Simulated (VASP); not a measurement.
# TePb3Se2 (Imm2) in VASP: single point with PBE

Aim: the single point of TePb3Se2 with PBE.

Everything below comes from runs of VASP 6.6.1. Logs are shortened: lines on timing, memory, paths and dates and some standing lists are left out, and cuts for length are marked.

## Step 1: The cell of the first run

Symmetry: Imm2, No. 44, orthorhombic system. The conventional cell has a = 4.491 Å, b = 18.933 Å, c = 4.574 Å, α = 90.00°, β = 90.00°, γ = 90.00°. Within 4.1 Å of Te (site symmetry mm2) lie 6 Pb at 3.14 to 3.27 Å. Within 3.9 Å of Pb (site symmetry m) lie 5 Se at 2.99 to 3.44 Å and 1 Te at 3.26 Å. Pb (site symmetry mm2) has 4 Te at 3.14 to 3.27 Å and 2 Se at 3.14 Å within 4.1 Å. Within 3.9 Å of Se (site symmetry m) lie 6 Pb at 2.99 to 3.44 Å.

## Step 2: Single point, PBE

Input file INCAR:

```
ALGO = Normal
EDIFF = 1E-6
ENCUT = 500
GGA = PE
GGA_COMPAT = F
ISIF = 2
ISMEAR = 0
LASPH = T
LCHARG = T
LELF = T
LREAL = F
LVHAR = T
LWAVE = F
NBANDS = 39
NELM = 120
PREC = Accurate
SIGMA = 0.1
```

Input file KPOINTS:

```
k-points
0
Gamma
  6 6 6
```

Input file POSCAR:

```
TePb3Se2
1.0
   -2.2452934334      9.4663042379      2.2870979733
    2.2452934334     -9.4663042379      2.2870979733
    2.2452934334      9.4663042379     -2.2870979733
Te Pb Se
1 3 2
Direct
    0.0239489565      0.0239489565      0.0000000000
    0.1299234816      0.9584834202      0.1714400615
    0.5035783007      0.0035783007      0.5000000000
    0.7870433587      0.9584834202      0.8285599385
    0.3611401494      0.0269510252      0.3341891242
    0.6927619010      0.0269510252      0.6658108758
```

Potentials or basis: VASP PAW PBE potentials, release 64 (Te, Pb_d, Se).

Command:

```sh
cat potpaw_PBE.64/Te/POTCAR potpaw_PBE.64/Pb_d/POTCAR potpaw_PBE.64/Se/POTCAR > POTCAR
mpirun -np 1 vasp_std > vasp.out
```

OUTCAR:

```text
EDIFF = 1E-6
   ENCUT = 500
   GGA = PE
   ISIF = 2
   ISMEAR = 0
   LASPH = T
   LREAL = F
   NELM = 120
   PREC = Accurate

 ion  position               nearest neighbor table
   1  0.024  0.024  0.000-   3 3.14   3 3.14   2 3.26   4 3.26   3 3.27   3 3.27
   2  0.130  0.958  0.171-   6 2.99   6 2.99   5 3.10   1 3.26   6 3.44   6 3.44
   3  0.504  0.004  0.500-   1 3.14   1 3.14   6 3.14   5 3.14   1 3.27   1 3.27
   4  0.787  0.958  0.829-   5 2.99   5 2.99   6 3.10   1 3.26   5 3.44   5 3.44
   5  0.361  0.027  0.334-   4 2.99   4 2.99   2 3.10   3 3.14   4 3.44   4 3.44
   6  0.693  0.027  0.666-   2 2.99   2 2.99   4 3.10   3 3.14   2 3.44   2 3.44

  LATTYP: Found a body centered orthorhombic cell.
 ALAT       =     4.4905868668
 B/A-ratio  =     1.0186187423
 C/A-ratio  =     4.2160655249

  Lattice vectors:

 A1 = (   2.2452934334,  -9.4663042379,  -2.2870979733)
 A2 = (  -2.2452934334,  -9.4663042379,   2.2870979733)
 A3 = (  -2.2452934334,   9.4663042379,  -2.2870979733)

Analysis of symmetry for initial positions (statically):
=====================================================================
 Subroutine PRICEL returns:
 Original cell was already a primitive cell.

 Routine SETGRP: Setting up the symmetry group for a
 body centered orthorhombic supercell.

 Subroutine GETGRP returns: Found  4 space group operations
 (whereof  4 operations were pure point group operations)
 out of a pool of  8 trial point group operations.

The static configuration has the point symmetry C_2v.

Analysis of symmetry for dynamics (positions and initial velocities):
=====================================================================
 Subroutine PRICEL returns:
 Original cell was already a primitive cell.

 Routine SETGRP: Setting up the symmetry group for a
 body centered orthorhombic supercell.

 Subroutine GETGRP returns: Found  4 space group operations
 (whereof  4 operations were pure point group operations)
 out of a pool of  8 trial point group operations.

The dynamic configuration has the point symmetry C_2v.

 Subroutine INISYM returns: Found  4 space group operations
 (whereof  4 operations are pure point group operations),
 and found     1 'primitive' translations

----------------------------------------------------------------------------------------

                                     Primitive cell

  volume of cell :     194.4457

  direct lattice vectors                    reciprocal lattice vectors
    -2.245293433  9.466304238  2.287097973     0.000000000  0.052818924  0.218617657
     2.245293433 -9.466304238  2.287097973     0.222688043  0.000000000  0.218617657
     2.245293433  9.466304238 -2.287097973     0.222688043  0.052818924  0.000000000

  length of vectors
     9.994152073  9.994152073  9.994152073     0.224907800  0.312063526  0.228866343

  position of ions in fractional coordinates (direct lattice)
     0.023948956  0.023948956  0.000000000
     0.129923482  0.958483420  0.171440062
     0.503578301  0.003578301  0.500000000
     0.787043359  0.958483420  0.828559938
     0.361140149  0.026951025  0.334189124
     0.692761901  0.026951025  0.665810876

  ion indices of the primitive-cell ions
   primitive index   ion index
                 1           1
                 2           2
                 3           3
                 4           4
                 5           5
                 6           6

----------------------------------------------------------------------------------------

 KPOINTS: k-points

Automatic generation of k-mesh.
 Grid dimensions read from file:
 generate k-points for:    6    6    6

 Generating k-lattice:

  Cartesian coordinates                     Fractional coordinates (reciprocal lattice)
     0.000000000  0.008803154  0.036436276     0.166666667 -0.000000000  0.000000000
     0.037114674  0.000000000  0.036436276    -0.000000000  0.166666667  0.000000000
     0.037114674  0.008803154  0.000000000     0.000000000  0.000000000  0.166666667

  Length of vectors
     0.037484633  0.052010588  0.038144391

  Shift w.r.t. Gamma in fractional coordinates (k-lattice)
     0.000000000  0.000000000  0.000000000

 Subroutine IBZKPT returns following result:
 ===========================================

 Found     46 irreducible k-points:

 Following reciprocal coordinates:
            Coordinates               Weight
  0.000000  0.000000  0.000000      1.000000
  0.166667 -0.000000  0.000000      4.000000
  0.333333 -0.000000  0.000000      4.000000
  0.500000 -0.000000  0.000000      2.000000
  0.000000  0.166667  0.000000      4.000000
  0.166667  0.166667  0.000000      8.000000
[... 16 lines left out ...]
 -0.166667  0.166667  0.166667      2.000000
  0.166667  0.333333  0.166667      4.000000
 [... further k-points ...]
   k-points           NKPTS =     46   k-points in BZ     NKDIM =     46   number of bands    NBANDS=     39
   number of dos      NEDOS =    301   number of ions     NIONS =      6
   total plane-waves  NPLWV = 512000
   dimension x,y,z NGX =    80 NGY =   80 NGZ =   80
   dimension x,y,z NGXF=   160 NGYF=  160 NGZF=  160
   ions per type =               1   3   2
   NGX,Y,Z   is equivalent  to a cutoff of  13.31, 13.31, 13.31 a.u.
   NGXF,Y,Z  is equivalent  to a cutoff of  26.61, 26.61, 26.61 a.u.
 SYSTEM =  unknown system
   PREC   = accura    normal or accurate (medium, high low for compatibility)
   ISTART =      0    job   : 0-new  1-cont  2-samecut
   ICHARG =      2    charge: 1-file 2-atom 10-const
   ISPIN  =      1    spin polarized calculation?
   LNONCOLLINEAR =      F non collinear calculations
   LSORBIT =      F    spin-orbit coupling
   LASPH  =      T    aspherical Exc in radial PAW
   ENCUT  =  500.0 eV  36.75 Ry    6.06 a.u.  18.22 18.22 18.22*2*pi/ulx,y,z
   NELM   =    120;   NELMIN=  2; NELMDL= -5     # of ELM steps
   EDIFF  = 0.1E-05   stopping-criterion for ELM
   LREAL  =      F    real-space projection
[... 7 lines left out ...]
   TEBEG  =    0.0;   TEEND  =   0.0 temperature during run
   PSTRESS=    0.0 pullay stress
   NELECT =      60.0000    total number of electrons
   NUPDOWN=      -1.0000    fix difference up-down
   EMIN   =  10.00;   EMAX   =-10.00  energy-range for DOS
   EFERMI =   0.00;   METHOD = LEGACY
   ISMEAR =     0;   SIGMA  =   0.10  broadening in eV -4-tet -1-fermi 0-gaus
   EFERMI_NEDOS =   21; number of points for ismear=-14 and -15
   IALGO  =     38    algorithm
   IMIX   =      4    mixing-type and parameters
     AMIX     =   0.40;   BMIX     =  1.00
     AMIX_MAG =   1.60;   BMIX_MAG =  1.00
  volume/ion in A,a.u.               =      32.41       218.70
  Fermi-wavevector in a.u.,A,eV,Ry     =   1.106265  2.090538 16.651110  1.223822
  Thomas-Fermi vector in A             =   2.242763
   LORBIT       =      0    0 simple, 1 ext, 2 COOP (PROOUT), +10 PAW based schemes
   GGA     = PE    functional components
   LHFCALC =     F    Hartree Fock is set to
   AEXX    =    0.0000 exact exchange contribution
   IVDW    =     0    specifies the selected vdW correction
   LEPSILON=     F    determine dielectric tensor
   LRPA    =     F    only Hartree local field effects (RPA)
 non-spin polarized calculation
 Gauss-broadening in eV      SIGMA  =   0.10
  energy-cutoff  :      500.00
  volume of cell :      194.45
 maximum number of plane-waves:      4961
 NGX is ok and might be reduce to    80
   NGX = 37   NGY = 37   NGZ = 37

 number of electron      60.0000000 magnetization

 Free energy of the ion-electron system (eV)
  ---------------------------------------------------
  ext. energy  EPLUGINS =         0.00000000
  ---------------------------------------------------
  free energy    TOTEN  =       -23.79666753 eV

  energy without entropy =      -23.79666745  energy(sigma->0) =      -23.79666749

 E-fermi :   4.7906     XC(G=0):  -9.1334

 val. band max:        4.4828389442   @ k =   0.5000   0.5000   0.0000
 cond. band min:       5.0982849834   @ k =   0.5000   0.5000   0.0000
 fundamental gap:      0.6154460392
 Fermi energy:         4.7906245936

 k-point     1 :       0.0000    0.0000    0.0000
  band No.  band energies     occupation
      1     -12.2780      2.00000
      2     -12.2389      2.00000
      3     -12.2365      2.00000
      4     -12.2281      2.00000
      5     -12.2261      2.00000
      6     -12.2245      2.00000
[... 31 lines left out ...]
     38       9.1209      0.00000
     39       9.5615      0.00000

 k-point     2 :       0.1667   -0.0000    0.0000
  band No.  band energies     occupation
      1     -12.2721      2.00000
      2     -12.2373      2.00000
      3     -12.2330      2.00000
      4     -12.2290      2.00000
      5     -12.2250      2.00000
      6     -12.2238      2.00000
[... 31 lines left out ...]
     38       8.7452      0.00000
     39       8.8797      0.00000

 k-point     3 :       0.3333   -0.0000    0.0000
  band No.  band energies     occupation
      1     -12.2586      2.00000
      2     -12.2380      2.00000
      3     -12.2342      2.00000
      4     -12.2307      2.00000
      5     -12.2277      2.00000
      6     -12.2203      2.00000
[... 31 lines left out ...]
     38       8.2886      0.00000
     39       8.8559      0.00000

 k-point     4 :       0.5000   -0.0000    0.0000
  band No.  band energies     occupation
      1     -12.2465      2.00000
      2     -12.2442      2.00000
      3     -12.2360      2.00000
      4     -12.2354      2.00000
      5     -12.2238      2.00000
      6     -12.2234      2.00000
[... 31 lines left out ...]
     38       8.2571      0.00000
     39       8.7023      0.00000
[... 754 lines left out ...]
     38       9.5305      0.00000
     39       9.8114      0.00000

 k-point    23 :      -0.1667    0.1667    0.1667
  band No.  band energies     occupation
      1     -12.2597      2.00000
      2     -12.2444      2.00000
      3     -12.2359      2.00000
      4     -12.2352      2.00000
      5     -12.2220      2.00000
      6     -12.2166      2.00000
[... 31 lines left out ...]
     38       8.1156      0.00000
     39       8.7246      0.00000

 k-point    24 :       0.1667    0.3333    0.1667
  band No.  band energies     occupation
      1     -12.2904      2.00000
      2     -12.2868      2.00000
      3     -12.2314      2.00000
      4     -12.2304      2.00000
      5     -12.2279      2.00000
      6     -12.2201      2.00000
[... 31 lines left out ...]
     38       9.8051      0.00000
     39      10.0501      0.00000

 [... further k-points ...]
[... 5 lines left out ...]
  --------------------------------------------------------------------------------------
  -------------------------------------------------------------------------------------
  Total       -0.1210784      0.1805162     -0.0020747      0.0000000      0.0000000      0.0000000
  in kB       -0.9976515      1.4874025     -0.0170953      0.0000000      0.0000000      0.0000000
  external PRESSURE =       0.1575519 kB  Pullay stress =       0.0000000 kB

 VOLUME and BASIS-vectors are now :
 -----------------------------------------------------------------------------
  energy-cutoff  :      500.00
  volume of cell :      194.45
      direct lattice vectors                 reciprocal lattice vectors
    -2.245293433  9.466304238  2.287097973     0.000000000  0.052818924  0.218617657
     2.245293433 -9.466304238  2.287097973     0.222688043  0.000000000  0.218617657
     2.245293433  9.466304238 -2.287097973     0.222688043  0.052818924  0.000000000

 POSITION                                       TOTAL-FORCE (eV/Angst)
 -----------------------------------------------------------------------------------
      0.00000      0.00000      0.10955         0.000000     -0.000000     -0.043449
      2.24529     -6.22050      2.09719        -0.000000      0.002104      0.035458
      0.00000      9.46630      0.01637        -0.000000     -0.000000      0.041311
      2.24529      6.22050      2.09719         0.000000     -0.002104      0.035458
      0.00000      6.32707      0.12328        -0.000000     -0.011836     -0.034389
      0.00000     12.60554      0.12328         0.000000      0.011836     -0.034389
 -----------------------------------------------------------------------------------
    total drift:                                0.000000      0.000001      0.000952

  FREE ENERGIE OF THE ION-ELECTRON SYSTEM (eV)
  ---------------------------------------------------
  free  energy   TOTEN  =       -23.7966675324 eV

  energy  without entropy=      -23.7966674514  energy(sigma->0) =      -23.79666749
```

Wall time 39 min (1 thread of Oxide Virtual Turin-like, shared host); peak memory 1.1 GiB.

Results:

```
Free energy            : -23.7967 eV
Pressure               : 0.0 GPa
Largest force          : 0.043 eV/Å
Band gap on the k mesh : 0.62 eV
```

Forces on the atoms (eV/Å):
```
Te   0.000  0.000 -0.043
Pb   0.000  0.002  0.035
Pb   0.000  0.000  0.041
Pb   0.000 -0.002  0.035
Se   0.000 -0.012 -0.034
Se   0.000  0.012 -0.034
```

Caveat: spin-orbit coupling is left out, which moves the levels of the heavy elements.
